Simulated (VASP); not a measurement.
Here is a VASP 6.6.1 calculation.

The input POSCAR:

```
SrO
1.0
    4.2700309537      0.0000000000      0.0000000000
   -2.1350154768      3.6979552808      0.0000000000
    0.0000000000      0.0000000000      5.1444468174
Sr O
2 2
Direct
    0.3333333333      0.6666666667     -0.0625000000
    0.6666666667      0.3333333333      0.4375000000
    0.3333333333      0.6666666667      0.4375000000
    0.6666666667      0.3333333333      0.9375000000
```

Contents of INCAR.step1:

```
PREC     = Accurate       # precision mode
ENCUT    = 520            # plane-wave cutoff, eV
ISMEAR   = 0              # smearing method
SIGMA    = 0.01           # smearing width, eV
LREAL    = False          # projectors in reciprocal space
LASPH    = True           # aspherical terms in the spheres
NELM     = 80             # most SCF steps
NBANDS   = 24             # bands
GGA      = PE             # functional
ALGO     = Normal         # electronic algorithm
EDIFF    = 1E-4           # SCF threshold, eV
LWAVE    = True           # write WAVECAR
LCHARG   = False          # write CHGCAR
```

File INCAR.step2:

```
PREC     = Accurate       # precision mode
ENCUT    = 520            # plane-wave cutoff, eV
EDIFF    = 1E-6           # SCF threshold, eV
ISMEAR   = 0              # smearing method
SIGMA    = 0.01           # smearing width, eV
LREAL    = False          # projectors in reciprocal space
LASPH    = True           # aspherical terms in the spheres
NELM     = 80             # most SCF steps
ALGO     = Normal         # electronic algorithm
ISIF     = 2              # what is computed and relaxed
LWAVE    = False          # write WAVECAR
LCHARG   = False          # write CHGCAR
METAGGA  = R2SCAN         # meta-GGA
LMIXTAU  = True         
NBANDS   = 24             # bands
ISTART   = 1
```

Contents of KPOINTS:

```
regular mesh
0
Gamma
  12 12 6
```

Potentials or basis: VASP PAW PBE potentials, release 64 (Sr_sv, O).

The run is started by

```console
$ cat potpaw_PBE.64/Sr_sv/POTCAR potpaw_PBE.64/O/POTCAR > POTCAR
$ cp INCAR.step1 INCAR
$ mpirun -np 1 vasp_std > vasp.out
$ cp INCAR.step2 INCAR
$ mpirun -np 1 vasp_std > vasp.out
```

Task: Estimate the band gap on the k mesh.

Result: 3.02 eV.

Task: Estimate the pressure.

Result: 0.5 GPa.

Caveat: the structure was generated, so it needn't be the stable form of SrO; the PAW data sets were made with another functional, which shifts forces and pressure a little. A k mesh can miss the band edges.

Run time: the r2SCAN single point behind this (4 atoms in its input) needed 2.7 min of wall time on one MPI rank of Intel Xeon 6975P-C (Granite Rapids). The host was shared with other jobs, which can slow a run.
